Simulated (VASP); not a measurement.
## VOsC4N4: single point with PBE

VOsC4N4:

```
CELL_PARAMETERS angstrom
5.85664 0.00000 0.00000
0.00000 5.85664 0.00000
0.00000 0.00000 5.85664
ATOMIC_POSITIONS crystal
V 0.00000 0.00000 0.00000
Os 0.50000 0.50000 0.50000
C 0.18898 0.18898 0.18898
C 0.18898 0.81102 0.81102
C 0.81102 0.18898 0.81102
C 0.81102 0.81102 0.18898
N 0.30432 0.30432 0.30432
N 0.30432 0.69568 0.69568
N 0.69568 0.30432 0.69568
N 0.69568 0.69568 0.30432
```

```yaml
Program: VASP 6.6.1
Task: single point
Functional: PBE
Potentials_or_basis: VASP PAW PBE potentials, release 64 (V_sv, Os, C, N)
Cutoff: 520 eV
k_mesh: 4 × 4 × 4
Occupations: gaussian, width 0.1 eV
Spin: collinear spin, ferrimagnetic start
Starting_moments: "[-2.0, 1.0, 0.0, 0.0, 0.0, 0.0, 0.0, 0.0, 0.0, 0.0] μB"
Dipole_correction: no
Further_INCAR_settings: ALGO = Normal; EDIFF = 1e-07; NBANDS = 44
```

```
Pressure                                              : 2.3 GPa
Largest force                                         : 3.896 eV/Å
Band gap on the k mesh                                : zero (filled and empty bands overlap)
Net moment                                            : 0.96 μB per cell
Site moments                                          : V -0.75; Os +1.23; C +0.08; N -0.03 μB
Valence electrons inside the program's atomic spheres : V 11.80; Os 7.18; C 2.64; N 3.89
```

Forces on the atoms (eV/Å):
```
V    0.000  0.000  0.000
Os   0.000  0.000  0.000
C   -1.177 -1.177 -1.177
C   -1.177  1.177  1.177
C    1.177 -1.177  1.177
C    1.177  1.177 -1.177
N    2.249  2.249  2.249
N    2.249 -2.249 -2.249
N   -2.249  2.249 -2.249
N   -2.249 -2.249  2.249
```

Levels at points of the mesh, in eV from the Fermi level:
Spin up:
| k point | band 26 | band 27 | band 28 | band 29 | band 30 | band 31 | band 32 | band 33 |
| --- | --- | --- | --- | --- | --- | --- | --- | --- |
| (0.00, 0.00, 0.00) | -1.90 | -0.52 | -0.52 | -0.52 | 0.88 | 0.88 | 1.42 | 1.42 |
| (0.50, 0.00, 0.00) | -1.27 | -0.77 | -0.37 | -0.37 | 0.24 | 1.07 | 1.43 | 1.47 |
| (0.50, 0.50, 0.00) | -1.26 | -0.79 | -0.12 | -0.12 | 0.22 | 1.12 | 1.21 | 1.21 |
| (0.50, 0.50, 0.50) | -1.83 | -0.20 | -0.20 | -0.20 | 0.88 | 0.88 | 1.33 | 1.33 |
Spin down:
```csv
k point,band 25,band 26,band 27,band 28,band 29,band 30,band 31,band 32
"(0.00, 0.00, 0.00)",-1.77,-1.77,-0.08,-0.08,-0.08,0.39,0.39,1.65
"(0.50, 0.00, 0.00)",-1.36,-0.96,-0.80,-0.52,0.10,0.10,1.32,1.34
"(0.50, 0.50, 0.00)",-1.25,-0.96,-0.80,-0.54,0.39,0.39,1.34,1.34
"(0.50, 0.50, 0.50)",-1.73,-1.73,0.29,0.29,0.29,0.41,0.41,1.50
```

It took 3.3 min on 1 thread of Intel(R) Xeon(R) 6975P-C (Granite Rapids) (shared host), peak memory 0.48 GiB.

Caveat: spin-orbit coupling is left out, which moves the levels of the heavy elements; forces of over 1 eV/Å act on the atoms, so gaps and moduli don't describe the material at rest. With open d or f shells a metallic result of PBE can be an artefact of self-interaction; +U or a hybrid may open a gap.
